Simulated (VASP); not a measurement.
# Cs7Ca8BiF23 (a cell with a defect) in VASP: single point with PBEsol

Aim: the single point of Cs7Ca8BiF23 (a cell with a defect) with PBEsol.

Program: VASP 6.6.1. These are calculated values, not measurements. Logs are shortened: lines on timing, memory, paths and dates and some standing lists are left out, and cuts for length are marked.

## 1. The cell of the first run

The cell holds a defect, 39 atoms: a = 8.989 Å, b = 8.989 Å, c = 8.989 Å, α = 90.00°, β = 90.00°, γ = 90.00°.

## 2. Single point, PBEsol, collinear spin

The input, INCAR:

```
PREC = Accurate ; ENCUT = 520
EDIFF = 1E-6 ; ISMEAR = -1
SIGMA = 0.05 ; LREAL = Auto
LASPH = True ; NELM = 200
ALGO = Normal ; ISIF = 2
LWAVE = False ; LCHARG = False
ISPIN = 2 ; MAGMOM = 0 0 0 0 0 0 0 0.333 0.333 0.333 0 0 0 0 0 0 0 0 0 0 0 0 0 0 0 0 0 0 0 0 0 0 0 0 0 0 0 0 0
LORBIT = 11 ; NUPDOWN = 1.0
GGA = PS ; ISYM = 0
NBANDS = 188 ; GGA_COMPAT = False
NCORE = 4
```

The input, KPOINTS:

```
Automatic mesh
0
Gamma
  1 1 1
  0.25 0.25 0.25
```

The input, POSCAR:

```
Cs7Ca8BiF23
1.0
    8.9888280000      0.0000000000      0.0000000000
    0.0000000000      8.9888280000      0.0000000000
    0.0000000000      0.0000000000      8.9888280000
Cs Bi Ca F
7 1 8 23
Direct
    0.9929330000      0.9927450000      0.9998880000
    0.9925780000      0.9924090000      0.5001080000
    0.9918210000      0.5079650000      0.0000570000
    0.9910360000      0.5049960000      0.4999040000
    0.5080510000      0.9918060000      0.0000940000
    0.5051150000      0.9910730000      0.5003530000
    0.5092020000      0.5088420000      0.0001910000
    0.4952880000      0.4954300000      0.4999930000
    0.2544990000      0.2547680000      0.2694390000
    0.2540480000      0.2543420000      0.7311360000
    0.2499490000      0.7499020000      0.2474980000
    0.2503230000      0.7496620000      0.7525530000
    0.7500500000      0.2502290000      0.2476020000
    0.7506370000      0.2501130000      0.7524820000
    0.7480980000      0.7477360000      0.2527910000
    0.7478180000      0.7474250000      0.7472490000
    0.2167540000      0.2193230000      0.5003270000
    0.2472710000      0.7567620000      0.0000930000
    0.2470430000      0.7532540000      0.5000190000
    0.7552560000      0.2462570000      0.0000200000
    0.7539940000      0.2472700000      0.5001070000
    0.7510680000      0.7519100000      0.0001330000
    0.7638830000      0.7630010000      0.5000000000
    0.0069660000      0.2489880000      0.2338470000
    0.0070700000      0.2492110000      0.7670160000
    0.9999080000      0.7515580000      0.2517140000
    0.9999990000      0.7510730000      0.7485020000
    0.4958240000      0.2411040000      0.2172420000
    0.4962440000      0.2419180000      0.7799220000
    0.4988570000      0.7606230000      0.2420520000
    0.4989680000      0.7625650000      0.7600550000
    0.2502280000      0.0069720000      0.2345980000
    0.2504510000      0.0069690000      0.7661030000
    0.2398410000      0.4958100000      0.2163650000
    0.2405080000      0.4955480000      0.7839460000
    0.7503370000      0.9997350000      0.2519580000
    0.7506990000      0.9996710000      0.7482590000
    0.7640490000      0.4989260000      0.2398620000
    0.7640570000      0.4987180000      0.7605520000
```

Potentials or basis: VASP PAW PBE potentials, release 64 (Cs_sv, Bi_d, Ca_sv, F).

Command:

```
$ cat potpaw_PBE.64/Cs_sv/POTCAR potpaw_PBE.64/Bi_d/POTCAR potpaw_PBE.64/Ca_sv/POTCAR potpaw_PBE.64/F/POTCAR > POTCAR
$ mpirun -np 4 vasp_std > vasp.out
```

OUTCAR:

```text
PREC = Accurate
   ENCUT = 520
   EDIFF = 1E-6
   ISMEAR = -1
   LREAL = Auto
   LASPH = True
   NELM = 200
   ISIF = 2
   ISPIN = 2
   LORBIT = 11
   NUPDOWN = 1.0
   GGA = PS
   ISYM = 0

 ion  position               nearest neighbor table
   1  0.993  0.993  1.000-
   2  0.993  0.992  0.500-
   3  0.992  0.508  0.000-
   4  0.991  0.505  0.500-
   5  0.508  0.992  0.000-
   6  0.505  0.991  0.500-
   7  0.509  0.509  0.000-
   8  0.495  0.495  0.500-
   9  0.254  0.255  0.269-  17 2.13  34 2.22  28 2.22  24 2.25  32 2.25
  10  0.254  0.254  0.731-  17 2.13  35 2.22  29 2.22  25 2.24  33 2.25
  11  0.250  0.750  0.247-  18 2.22  30 2.24  26 2.25  19 2.27  34 2.30  32 2.31
  12  0.250  0.750  0.753-  18 2.23  31 2.24  27 2.25  19 2.27  35 2.30  33 2.32
  13  0.750  0.250  0.248-  20 2.23  38 2.24  36 2.25  21 2.27  28 2.30  24 2.31
  14  0.751  0.250  0.752-  20 2.23  39 2.24  37 2.25  21 2.27  29 2.30  25 2.31
  15  0.748  0.748  0.253-  23 2.23  38 2.24  30 2.25  26 2.26  36 2.27  22 2.27
  16  0.748  0.747  0.747-  23 2.23  39 2.24  31 2.24  27 2.27  37 2.27  22 2.27
  17  0.217  0.219  0.500-  10 2.13   9 2.13
  18  0.247  0.757  0.000-  11 2.22  12 2.23
  19  0.247  0.753  0.500-  11 2.27  12 2.27
  20  0.755  0.246  0.000-  14 2.23  13 2.23
  21  0.754  0.247  0.500-  14 2.27  13 2.27
  22  0.751  0.752  0.000-  15 2.27  16 2.27
[... 15 lines left out ...]
  38  0.764  0.499  0.240-  13 2.24  15 2.24
  39  0.764  0.499  0.761-  14 2.24  16 2.24

IMPORTANT INFORMATION: All symmetrisations will be switched off!
NOSYMM: (Re-)initialisation of all symmetry stuff for point group C_1.

----------------------------------------------------------------------------------------

                                     Primitive cell

  volume of cell :     726.2886

  direct lattice vectors                    reciprocal lattice vectors
     8.988828000  0.000000000  0.000000000     0.111249208  0.000000000  0.000000000
     0.000000000  8.988828000  0.000000000     0.000000000  0.111249208  0.000000000
     0.000000000  0.000000000  8.988828000     0.000000000  0.000000000  0.111249208

  length of vectors
     8.988828000  8.988828000  8.988828000     0.111249208  0.111249208  0.111249208

  position of ions in fractional coordinates (direct lattice)
     0.992933000  0.992745000  0.999888000
     0.992578000  0.992409000  0.500108000
     0.991821000  0.507965000  0.000057000
     0.991036000  0.504996000  0.499904000
     0.508051000  0.991806000  0.000094000
     0.505115000  0.991073000  0.500353000
[... 31 lines left out ...]
     0.764049000  0.498926000  0.239862000
     0.764057000  0.498718000  0.760552000

  ion indices of the primitive-cell ions
   primitive index   ion index
                 1           1
                 2           2
                 3           3
                 4           4
                 5           5
                 6           6
[... 129 lines left out ...]

  energy without entropy =     -201.35613474  energy(sigma->0) =     -201.37311107

 E-fermi :   2.6368     XC(G=0):  -9.3709

 val. band max:        2.3275488196   @ k =   0.2500   0.2500   0.2500
 cond. band min:       2.5161051293   @ k =   0.2500   0.2500   0.2500
 fundamental gap:      0.1885563097
 Fermi energy:         2.4239723899

 spin component 1

 k-point     1 :       0.2500    0.2500    0.2500
  band No.  band energies     occupation
      1     -37.4951      1.00000
      2     -37.4848      1.00000
      3     -37.0513      1.00000
      4     -37.0481      1.00000
      5     -37.0419      1.00000
      6     -37.0375      1.00000
[... 685 lines left out ...]
    170       7.1537      0.00000
    171       7.2241      0.00000
 Fermi energy:         2.6368467775

 spin component 2

 k-point     1 :       0.2500    0.2500    0.2500
  band No.  band energies     occupation
      1     -37.4985      1.00000
      2     -37.4863      1.00000
      3     -37.0501      1.00000
      4     -37.0469      1.00000
      5     -37.0408      1.00000
      6     -37.0364      1.00000
[... 685 lines left out ...]
    170       7.1578      0.00000
    171       7.2231      0.00000
 [bands above 171 left out]

------------------------ aborting loop because EDIFF is reached ----------------------------------------

  FORCE on cell =-STRESS in cart. coord.  units (eV):
  Direction    XX          YY          ZZ          XY          YZ          ZX
  --------------------------------------------------------------------------------------
  -------------------------------------------------------------------------------------
  Total        0.6240479      0.4312100      4.6120583      0.1350897     -0.0728336     -0.0864667
  in kB        1.3766365      0.9512402     10.1741037      0.2980050     -0.1606695     -0.1907438
  external PRESSURE =       4.1673268 kB  Pullay stress =       0.0000000 kB

 VOLUME and BASIS-vectors are now :
 -----------------------------------------------------------------------------
  energy-cutoff  :      520.00
  volume of cell :      726.29
      direct lattice vectors                 reciprocal lattice vectors
     8.988828000  0.000000000  0.000000000     0.111249208  0.000000000  0.000000000
     0.000000000  8.988828000  0.000000000     0.000000000  0.111249208  0.000000000
     0.000000000  0.000000000  8.988828000     0.000000000  0.000000000  0.111249208

 POSITION                                       TOTAL-FORCE (eV/Angst)
 -----------------------------------------------------------------------------------
      8.92530      8.92361      8.98782        -0.000879      0.000567      0.005922
      8.92211      8.92059      4.49538         0.008005      0.006718     -0.002804
      8.91531      4.56601      0.00051        -0.005353     -0.000585      0.001286
      8.90825      4.53932      4.49355         0.008162     -0.005974      0.000260
      4.56678      8.91517      0.00084        -0.001545     -0.001625     -0.000083
      4.54039      8.90858      4.49759        -0.007518      0.005637     -0.001486
[... 31 lines left out ...]
      6.86791      4.48476      2.15608        -0.006901      0.037650      0.013154
      6.86798      4.48289      6.83647        -0.021419      0.047059     -0.026324
 -----------------------------------------------------------------------------------
    total drift:                                0.004280      0.009970      0.000702

  FREE ENERGIE OF THE ION-ELECTRON SYSTEM (eV)
  ---------------------------------------------------
  free  energy   TOTEN  =      -201.3900874044 eV

  energy  without entropy=     -201.3561347355  energy(sigma->0) =     -201.37311107

 total charge

# of ion       s       p       d       tot
------------------------------------------
    1        1.844   4.704   0.034   6.582
    2        1.845   4.707   0.036   6.588
    3        1.845   4.707   0.039   6.592
    4        1.844   4.701   0.031   6.575
    5        1.845   4.707   0.038   6.590
    6        1.844   4.700   0.031   6.575
[... 31 lines left out ...]
   38        1.733   4.354   0.000   6.086
   39        1.733   4.353   0.000   6.086
--------------------------------------------------
tot         70.510 181.356  12.227 264.093

 magnetization (x)

# of ion       s       p       d       tot
------------------------------------------
    1        0.000   0.000  -0.000   0.000
    2        0.000  -0.000   0.000  -0.000
    3        0.000   0.000   0.000   0.001
    4        0.000   0.000  -0.000   0.000
    5        0.000   0.000   0.000   0.001
    6        0.000   0.000   0.000   0.000
[... 31 lines left out ...]
   38        0.001   0.010   0.000   0.011
   39        0.001   0.005   0.000   0.006
--------------------------------------------------
tot          0.012   0.523  -0.001   0.534
```

OSZICAR:

```text
N       E                     dE             d eps       ncg     rms          rms(c)
DAV:   1     0.350043613372E+04    0.35004E+04   -0.16400E+05  3008   0.166E+03
DAV:   2     0.167847155592E+03   -0.33326E+04   -0.32313E+04  3604   0.452E+02
DAV:   3    -0.201539528899E+03   -0.36939E+03   -0.36713E+03  3520   0.162E+02
[... 24 lines left out ...]
DAV:  28    -0.201390076138E+03    0.11534E-03   -0.69671E-03  3304   0.542E-02    0.145E-02
DAV:  29    -0.201390093018E+03   -0.16880E-04   -0.25966E-04  3800   0.206E-02    0.125E-02
DAV:  30    -0.201390091917E+03    0.11009E-05   -0.13642E-04  2904   0.115E-02    0.121E-02
DAV:  31    -0.201390086501E+03    0.54164E-05   -0.26174E-04  3112   0.160E-02    0.103E-02
DAV:  32    -0.201390087767E+03   -0.12661E-05   -0.19047E-05  3072   0.123E-02    0.585E-03
DAV:  33    -0.201390087404E+03    0.36262E-06   -0.97336E-06  2672   0.551E-03
   1 F= -.20139009E+03 E0= -.20137311E+03  d E =-.339527E-01  mag=     1.0000
```

stdout:

```text
POSCAR found type information on POSCAR CsBiCaF
 POSCAR found :  4 types and      39 ions
 scaLAPACK will be used
 -----------------------------------------------------------------------------
|                                                                             |
|                                                                             |
|     You enforced a specific xc type in the INCAR file but a different       |
|     I HOPE YOU KNOW WHAT YOU ARE DOING!                                     |
|                                                                             |
 -----------------------------------------------------------------------------

 LDA part: xc-table for (Slater+PW92), standard interpolation
 POSCAR, INCAR and KPOINTS ok, starting setup
 FFT: planning ... GRIDC
 FFT: planning ... GRID_SOFT
 FFT: planning ... GRID
 WAVECAR not read
 entering main loop
```

It took 16 min on 4 MPI ranks of AMD EPYC 7R43 (Zen 3), shared host; peak memory 0.42 GiB.

Results:

- Free energy: -201.3901 eV
- Pressure: 0.4 GPa
- Largest force: 0.175 eV/Å
- Net moment: 1.00 μB per cell
- Site moments: Cs +0.00, -0.00 (each value once); Bi +0.44; Ca -0.00, +0.00 (each value once); F -0.02, +0.00, +0.02, -0.00, +0.01 (each value once) μB
- Valence electrons inside the program's atomic spheres: Cs 6.58, 6.59 (each value once); Bi 12.71; Ca 8.19, 8.16, 8.17 (each value once); F 6.11, 6.09, 6.08 (each value once)

Forces in eV/Å, atoms in the order of the input:
```
Cs  -0.001  0.001  0.006
Cs   0.008  0.007 -0.003
Cs  -0.005 -0.001  0.001
Cs   0.008 -0.006  0.000
Cs  -0.002 -0.002  0.000
Cs  -0.008  0.006 -0.001
Cs   0.000  0.000 -0.002
Bi   0.025  0.024 -0.006
Ca  -0.044 -0.046 -0.101
Ca  -0.004 -0.019  0.104
Ca   0.043 -0.016  0.082
Ca   0.020 -0.020 -0.073
Ca  -0.017  0.021  0.075
Ca  -0.044  0.017 -0.076
Ca  -0.009  0.006 -0.047
Ca   0.019  0.025  0.054
F    0.044  0.041 -0.010
F   -0.006 -0.001 -0.003
F   -0.119  0.124  0.006
F    0.004 -0.001  0.002
F    0.129 -0.118 -0.007
F    0.006  0.004 -0.006
F   -0.058 -0.055  0.007
F    0.009  0.003 -0.005
F    0.004  0.000  0.000
F   -0.020  0.000  0.003
F   -0.021  0.002 -0.003
F   -0.034  0.009  0.011
F   -0.033 -0.026  0.025
F    0.051  0.028 -0.016
F    0.050 -0.011 -0.019
F    0.002  0.012  0.002
F   -0.004  0.000  0.003
F    0.022 -0.033  0.022
F    0.004 -0.025 -0.010
F    0.003 -0.013  0.005
F    0.004 -0.023 -0.005
F   -0.007  0.038  0.013
F   -0.021  0.047 -0.026
```

Caveat: the PAW data sets were made with another functional, which shifts forces and pressure a little; spin-orbit coupling is left out, which moves the levels of the heavy elements; the total moment is fixed, so each spin has its own Fermi level and the state may be an excited one.
